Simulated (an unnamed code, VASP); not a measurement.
**CoO in VASP and in the unnamed code**

File INCAR:

```
ALGO = Normal
EDIFF = 1E-6
EDIFFG = -0.01
ENCUT = 600
GGA = PS
IBRION = 2
ISIF = 3
ISMEAR = 0
LASPH = T
LCHARG = F
LREAL = F
LWAVE = F
NELM = 100
NSW = 80
PREC = Accurate
SIGMA = 0.1
```

Contents of KPOINTS:

```
k-points
0
Gamma
  18 18 10
```

The input POSCAR:

```
CoO
1.0
    2.8512137775      0.0000000000      0.0000000000
   -1.4256068887      2.4692235630      0.0000000000
    0.0000000000      0.0000000000      5.1351941222
Co O
2 2
Direct
    0.0000000000      0.0000000000      0.0000000000
    0.0000000000      0.0000000000      0.5000000000
    0.3333333333      0.6666666667      0.2500000000
    0.6666666667      0.3333333333      0.7500000000
```

Input for the unnamed code:

```yaml
crystal:
  lattice:
    - [2.8512137775, 0.0, 0.0]
    - [-1.4256068887, 2.469223563, 0.0]
    - [0.0, 0.0, 5.1351941222]
  atoms:
    - { symbol: Co, position: [0.0, 0.0, 0.0] }
    - { symbol: Co, position: [0.0, 0.0, 0.5] }
    - { symbol: O, position: [0.3333333333, 0.6666666667, 0.25] }
    - { symbol: O, position: [0.6666666667, 0.3333333333, 0.75] }
basis:
  ecutwfc: 420
kpoints:
  mp_grid: { grid: [18, 18, 10] }
hamiltonian:
  xc: pbesol
scf:
  occupations: { method: gaussian, width: 0.1 }
  lower_state_search: "off"
output:
  forces: true
  stress: true
  eigenvalues: true
  write_density: true
  write_potential: true
  elf: true
  volumetric_format: npy
relax:
  adjacent_minimum: "off"
  f_tol: 0.01
  max_steps: 60
  cell: { stress_tol: 0.05 }
```

Alike in both runs: task relaxation of cell and atoms; functional PBEsol; k mesh 18 × 18 × 10; occupations gaussian, width 0.1 eV; no spin polarisation.

```csv
,VASP,unnamed code
version,VASP 6.6.1,unnamed code
potentials or method,"VASP PAW PBE potentials, release 64 (Co, O)","scalar-relativistic, plane waves, PAW"
plane-wave cutoff (eV),600,420
valence electrons in the cell,30,46
```

```csv
,VASP,unnamed code,unnamed code less VASP
"gap on the k mesh at the Fermi level, each at its own relaxed structure (eV)",none,none,-
relaxed volume (Å³/atom),8.30,8.31,+0.012
relaxed length of the cell vector where the two differ most in proportion (Å),2.812,2.813,+0.0018
```

VASP's potentials were made for PBE, not for PBEsol. A gap of «none» marks a metal or a gap that the smearing closes. VASP's potentials hold 30 valence electrons a cell and the unnamed code's 46, so a difference there can come from the potentials and not from the codes.

Run times:

- unnamed code: 90 s of wall time on 1 thread of an Intel Xeon at 2.7 GHz, started by `dft run input.yaml --threads 1 --pin off --max-ram 2560MiB --backend cpu --events-out ev --progress --plain --runs-dir out`.

Each run was timed once on a shared host, so it is rough. The unnamed code's time covers its whole relaxation, of 9 steps. The unnamed code was a development build. These times show the scale of the cost.
